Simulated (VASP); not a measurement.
# ScAl3 (Pm-3m) in VASP: single point with PBE

Aim: the single point of ScAl3 with PBE.

All numbers are computed with VASP 6.6.1; they aren't measurements. Logs are shortened: lines on timing, memory, paths and dates and some standing lists are left out, and cuts for length are marked.

### Step 1. The cell of the first run

Symmetry: Pm-3m, No. 221, cubic system. The conventional cell has a = 4.080 Å, b = 4.080 Å, c = 4.080 Å, α = 90.00°, β = 90.00°, γ = 90.00°. Within 3.8 Å of Al (site symmetry 4/mmm) lie 8 Al at 2.88 Å and 4 Sc at 2.88 Å. Within 3.8 Å of Sc (site symmetry m-3m) lie 12 Al at 2.88 Å.

### Step 2. Single point, PBE

Contents of POSCAR:

```
ScAl3
1.0
    4.0800000000      0.0000000000      0.0000000000
    0.0000000000      4.0800000000      0.0000000000
    0.0000000000      0.0000000000      4.0800000000
Al Sc
3 1
Direct
    0.0000000000      0.5000000000      0.5000000000
    0.5000000000      0.0000000000      0.5000000000
    0.5000000000      0.5000000000      0.0000000000
    0.0000000000      0.0000000000      0.0000000000
```

Contents of INCAR.step1:

```
PREC = Accurate ; ENCUT = 400
EDIFF = 1E-6 ; ISMEAR = 0
SIGMA = 0.1 ; LREAL = False
LASPH = True ; NELM = 120
ALGO = Normal ; ISIF = 2
LWAVE = False ; LCHARG = True
LMAXMIX = 4 ; GGA = PE
NBANDS = 18 ; GGA_COMPAT = False
NEDOS = 2001 ; LORBIT = 11
```

Contents of KPOINTS.step1:

```
regular mesh
0
Gamma
  10 10 10
```

Contents of INCAR.step2:

```
PREC = Accurate ; ENCUT = 400
EDIFF = 1E-6 ; ISMEAR = -5
SIGMA = 0.1 ; LREAL = False
LASPH = True ; NELM = 120
ALGO = Normal ; ISIF = 2
LWAVE = False ; LCHARG = False
LMAXMIX = 4 ; GGA = PE
LORBIT = 11 ; NBANDS = 18
NEDOS = 2001 ; ICHARG = 11
GGA_COMPAT = False
```

Contents of KPOINTS.step2:

```
regular mesh
0
Gamma
  15 15 15
```

Potentials or basis: VASP PAW PBE potentials, release 64 (Al, Sc_sv).

Launch:

```console
> cat potpaw_PBE.64/Al/POTCAR potpaw_PBE.64/Sc_sv/POTCAR > POTCAR
> cp INCAR.step1 INCAR
> cp KPOINTS.step1 KPOINTS
> mpirun -np 1 vasp_std > vasp.out
> cp INCAR.step2 INCAR
> cp KPOINTS.step2 KPOINTS
> mpirun -np 1 vasp_std > vasp.out
```

OUTCAR:

```text
PREC = Accurate
   ENCUT = 400
   EDIFF = 1E-6
   ISMEAR = -5
   LREAL = False
   LASPH = True
   NELM = 120
   ISIF = 2
   GGA = PE
   LORBIT = 11
   ICHARG = 11

 ion  position               nearest neighbor table
   1  0.000  0.500  0.500-   2 2.88   3 2.88   4 2.88   3 2.88   4 2.88   2 2.88   4 2.88   4 2.88
                             2 2.88   3 2.88   3 2.88   2 2.88
   2  0.500  0.000  0.500-   1 2.88   3 2.88   4 2.88   3 2.88   4 2.88   1 2.88   3 2.88   3 2.88
                             1 2.88   4 2.88   4 2.88   1 2.88
   3  0.500  0.500  0.000-   1 2.88   2 2.88   4 2.88   1 2.88   2 2.88   2 2.88   4 2.88   2 2.88
                             1 2.88   4 2.88   1 2.88   4 2.88
   4  0.000  0.000  0.000-   1 2.88   2 2.88   3 2.88   1 2.88   2 2.88   1 2.88   3 2.88   1 2.88
                             2 2.88   3 2.88   2 2.88   3 2.88

  LATTYP: Found a simple cubic cell.
 ALAT       =     4.0800000000

  Lattice vectors:

 A1 = (   4.0800000000,   0.0000000000,   0.0000000000)
 A2 = (   0.0000000000,   4.0800000000,   0.0000000000)
 A3 = (   0.0000000000,   0.0000000000,   4.0800000000)

Analysis of symmetry for initial positions (statically):
=====================================================================
 Subroutine PRICEL returns:
 Original cell was already a primitive cell.

 Routine SETGRP: Setting up the symmetry group for a
 simple cubic supercell.

 Subroutine GETGRP returns: Found 48 space group operations
 (whereof 48 operations were pure point group operations)
 out of a pool of 48 trial point group operations.

The static configuration has the point symmetry O_h .

Analysis of symmetry for dynamics (positions and initial velocities):
=====================================================================
 Subroutine PRICEL returns:
 Original cell was already a primitive cell.

 Routine SETGRP: Setting up the symmetry group for a
 simple cubic supercell.

 Subroutine GETGRP returns: Found 48 space group operations
 (whereof 48 operations were pure point group operations)
 out of a pool of 48 trial point group operations.

The dynamic configuration has the point symmetry O_h .

 Subroutine INISYM returns: Found 48 space group operations
 (whereof 48 operations are pure point group operations),
 and found     1 'primitive' translations

----------------------------------------------------------------------------------------

                                     Primitive cell

  volume of cell :      67.9173

  direct lattice vectors                    reciprocal lattice vectors
[... 105 lines left out ...]
   NUPDOWN=      -1.0000    fix difference up-down
   EMIN   =  10.00;   EMAX   =-10.00  energy-range for DOS
   EFERMI =   0.00;   METHOD = LEGACY
   ISMEAR =    -5;   SIGMA  =   0.10  broadening in eV -4-tet -1-fermi 0-gaus
   EFERMI_NEDOS =   21; number of points for ismear=-14 and -15
   IALGO  =     38    algorithm
   IMIX   =      4    mixing-type and parameters
     AMIX     =   0.40;   BMIX     =  1.00
     AMIX_MAG =   1.60;   BMIX_MAG =  1.00
  volume/ion in A,a.u.               =      16.98       114.58
  Fermi-wavevector in a.u.,A,eV,Ry     =   1.089159  2.058212 16.140150  1.186268
  Thomas-Fermi vector in A             =   2.225356
   LORBIT       =     11    0 simple, 1 ext, 2 COOP (PROOUT), +10 PAW based schemes
   GGA     = PE    functional components
   LHFCALC =     F    Hartree Fock is set to
   AEXX    =    0.0000 exact exchange contribution
   IVDW    =     0    specifies the selected vdW correction
   LEPSILON=     F    determine dielectric tensor
   LRPA    =     F    only Hartree local field effects (RPA)
 non-spin polarized calculation
 Fermi weights with tetrahedron method with Bloechl corrections
  energy-cutoff  :      400.00
  volume of cell :       67.92
 maximum number of plane-waves:      1261
 NGX is ok and might be reduce to    28

 number of electron      19.9999995 magnetization

 Free energy of the ion-electron system (eV)
  ---------------------------------------------------
  ext. energy  EPLUGINS =         0.00000000
  ---------------------------------------------------
  free energy    TOTEN  =       -19.29070660 eV

  energy without entropy =      -19.29070660  energy(sigma->0) =      -19.29070660

 E-fermi :   7.3252     XC(G=0): -10.4389

 val. band max:        7.3403206681   @ k =   0.2000   0.1333   0.0667
 cond. band min:       7.2982599837   @ k =   0.4667   0.4000   0.1333
 fundamental gap:     -0.0420606844
 Fermi energy:         7.3252223663

 k-point     1 :       0.0000    0.0000    0.0000
  band No.  band energies     occupation
      1     -41.6219      2.00000
      2     -20.3299      2.00000
      3     -20.3299      2.00000
      4     -20.3299      2.00000
      5      -2.7362      2.00000
      6       4.6992      2.00000
[... 481 lines left out ...]
      5      -1.3962      2.00000
      6       1.5742      2.00000
[... 10 lines left out ...]
     17      12.1070      0.00000
     18      12.9968      0.00000

 [... further k-points ...]

------------------------ aborting loop because EDIFF is reached ----------------------------------------

  FORCE on cell =-STRESS in cart. coord.  units (eV):
  Direction    XX          YY          ZZ          XY          YZ          ZX
  --------------------------------------------------------------------------------------
  -------------------------------------------------------------------------------------
  Total        0.6962799      0.6962799      0.6962799     -0.0000000     -0.0000000      0.0000000
  in kB       16.4253239     16.4253239     16.4253239     -0.0000000     -0.0000000      0.0000000
  external PRESSURE =      16.4253239 kB  Pullay stress =       0.0000000 kB

 VOLUME and BASIS-vectors are now :
 -----------------------------------------------------------------------------
  energy-cutoff  :      400.00
  volume of cell :       67.92
      direct lattice vectors                 reciprocal lattice vectors
     4.080000000  0.000000000  0.000000000     0.245098039  0.000000000  0.000000000
     0.000000000  4.080000000  0.000000000     0.000000000  0.245098039  0.000000000
     0.000000000  0.000000000  4.080000000     0.000000000  0.000000000  0.245098039

 POSITION                                       TOTAL-FORCE (eV/Angst)
 -----------------------------------------------------------------------------------
      0.00000      2.04000      2.04000         0.000000      0.000000      0.000000
      2.04000      0.00000      2.04000         0.000000      0.000000      0.000000
      2.04000      2.04000      0.00000         0.000000      0.000000      0.000000
      0.00000      0.00000      0.00000         0.000000      0.000000      0.000000
 -----------------------------------------------------------------------------------
    total drift:                               -0.000000     -0.000000     -0.000000

  FREE ENERGIE OF THE ION-ELECTRON SYSTEM (eV)
  ---------------------------------------------------
  free  energy   TOTEN  =       -19.2907065963 eV

  energy  without entropy=      -19.2907065963  energy(sigma->0) =      -19.29070660

 total charge

# of ion       s       p       d       tot
------------------------------------------
    1        0.417   0.382   0.000   0.800
    2        0.417   0.382   0.000   0.800
    3        0.417   0.382   0.000   0.800
    4        2.186   6.142   1.298   9.627
--------------------------------------------------
tot          3.438   7.289   1.298  12.026
```

OUTCAR.step1:

```text
PREC = Accurate
   ENCUT = 400
   EDIFF = 1E-6
   ISMEAR = 0
   LREAL = False
   LASPH = True
   NELM = 120
   ISIF = 2
   GGA = PE
[... 739 lines left out ...]
    total drift:                               -0.000000     -0.000000     -0.000000

  FREE ENERGIE OF THE ION-ELECTRON SYSTEM (eV)
  ---------------------------------------------------
  free  energy   TOTEN  =       -19.2920934484 eV

  energy  without entropy=      -19.2863334382  energy(sigma->0) =      -19.28921344

 total charge

# of ion       s       p       d       tot
------------------------------------------
    1        0.417   0.382   0.000   0.799
    2        0.417   0.382   0.000   0.799
    3        0.417   0.382   0.000   0.799
    4        2.186   6.142   1.299   9.627
--------------------------------------------------
tot          3.437   7.289   1.299  12.025
```

OSZICAR.step1:

```text
N       E                     dE             d eps       ncg     rms          rms(c)
DAV:   1     0.922640793856E+02    0.92264E+02   -0.71191E+03  2032   0.820E+02
DAV:   2    -0.160204082087E+02   -0.10828E+03   -0.10531E+03  2040   0.263E+02
DAV:   3    -0.201890448019E+02   -0.41686E+01   -0.40539E+01  3116   0.501E+01
DAV:   4    -0.202816675282E+02   -0.92623E-01   -0.92293E-01  3120   0.737E+00
DAV:   5    -0.202834482322E+02   -0.17807E-02   -0.17805E-02  2942   0.882E-01    0.898E+00
DAV:   6    -0.193606464688E+02    0.92280E+00   -0.35263E+00  3030   0.196E+01    0.312E+00
DAV:   7    -0.193160845431E+02    0.44562E-01   -0.11412E-01  3068   0.252E+00    0.190E+00
DAV:   8    -0.192927962944E+02    0.23288E-01   -0.43993E-02  3220   0.175E+00    0.313E-01
DAV:   9    -0.192925072167E+02    0.28908E-03   -0.96174E-03  3146   0.109E+00    0.197E-01
DAV:  10    -0.192921023629E+02    0.40485E-03   -0.14529E-03  3308   0.382E-01    0.506E-02
DAV:  11    -0.192921140883E+02   -0.11725E-04   -0.74607E-05  3164   0.627E-02    0.365E-02
DAV:  12    -0.192920930102E+02    0.21078E-04   -0.93776E-05  2930   0.106E-01    0.389E-03
DAV:  13    -0.192920934484E+02   -0.43815E-06   -0.20917E-06  2412   0.120E-02
   1 F= -.19292093E+02 E0= -.19289213E+02  d E =-.576001E-02
```

Wall time 1.7 min (1 thread of Intel Xeon 8481C, shared host); peak memory 0.21 GiB.

What came out:

| Item | Value |
| --- | --- |
| Valence electrons inside the program's atomic spheres | Al 0.80; Sc 9.63 |
